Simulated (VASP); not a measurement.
Wanted: the native input for a VASP 6.6.1 run.

```
Task                    : single point
Functional              : PBE
Potentials or basis     : VASP PAW PBE potentials, release 64 (Ga_d)
Cutoff                  : 520 eV
k mesh                  : 10 × 10 × 10
Occupations             : gaussian, width 0.05 eV
Spin                    : no spin polarisation
Dipole correction       : no
k mesh for the DOS      : 15 × 15 × 15
Occupations for the DOS : tetrahedron
Further INCAR settings  : ALGO = Fast; EDIFF = 1e-06; NBANDS = 34
```

The system is Ga.

```xyz
4
Lattice="2.2933 -3.8705 0.0000 2.2933 3.8705 0.0000 0.0000 0.0000 4.5791" Properties=species:S:1:pos:R:3 pbc="T T T"
Ga    2.2933   -2.6597    0.3772
Ga    2.2933   -1.2108    2.6667
Ga    2.2933    2.6597    4.2019
Ga    2.2933    1.2108    1.9124
```

These files were run (other wordings do the same):

POSCAR

```
Ga
1.0
    2.2933073961     -3.8705122860      0.0000000000
    2.2933073961      3.8705122860      0.0000000000
    0.0000000000      0.0000000000      4.5790781307
Ga
4
Direct
    0.8435821433      0.1564178567      0.0823639114
    0.6564178567      0.3435821433      0.5823639114
    0.1564178567      0.8435821433      0.9176360886
    0.3435821433      0.6564178567      0.4176360886
```

INCAR.step1

```
SYSTEM = Ga
PREC = Accurate
ENCUT = 520
EDIFF = 1E-6
ISMEAR = 0
SIGMA = 0.05
LREAL = .FALSE.
LASPH = .TRUE.
NELM = 100
ALGO = Fast
ISIF = 2
LWAVE = .FALSE.
LCHARG = .TRUE.
GGA = PE
NBANDS = 34
```

KPOINTS.step1

```
regular mesh
0
G
  10 10 10
  0 0 0
```

INCAR.step2

```
SYSTEM = Ga
PREC = Accurate
ENCUT = 520
EDIFF = 1E-6
ISMEAR = -5
SIGMA = 0.05
LREAL = .FALSE.
LASPH = .TRUE.
NELM = 100
ALGO = Fast
ISIF = 2
LWAVE = .FALSE.
LCHARG = .FALSE.
GGA = PE
LORBIT = 11
NBANDS = 34
NEDOS = 1001
ICHARG = 11
```

KPOINTS.step2

```
regular mesh
0
G
  15 15 15
  0 0 0
```

Potentials or basis: VASP PAW PBE potentials, release 64 (Ga_d).

Command:

```bash
$ cat potpaw_PBE.64/Ga_d/POTCAR > POTCAR
$ cp INCAR.step1 INCAR
$ cp KPOINTS.step1 KPOINTS
$ mpirun -np 1 vasp_std > vasp.out
$ cp INCAR.step2 INCAR
$ cp KPOINTS.step2 KPOINTS
$ mpirun -np 1 vasp_std > vasp.out
```

It gave:

```json
{
  "Valence electrons inside the program's atomic spheres": "Ga 11.59"
}
```

It took 11 min on 1 thread of Intel(R) Xeon(R) 6975P-C (Granite Rapids), on a shared host, peak memory 0.96 GiB.
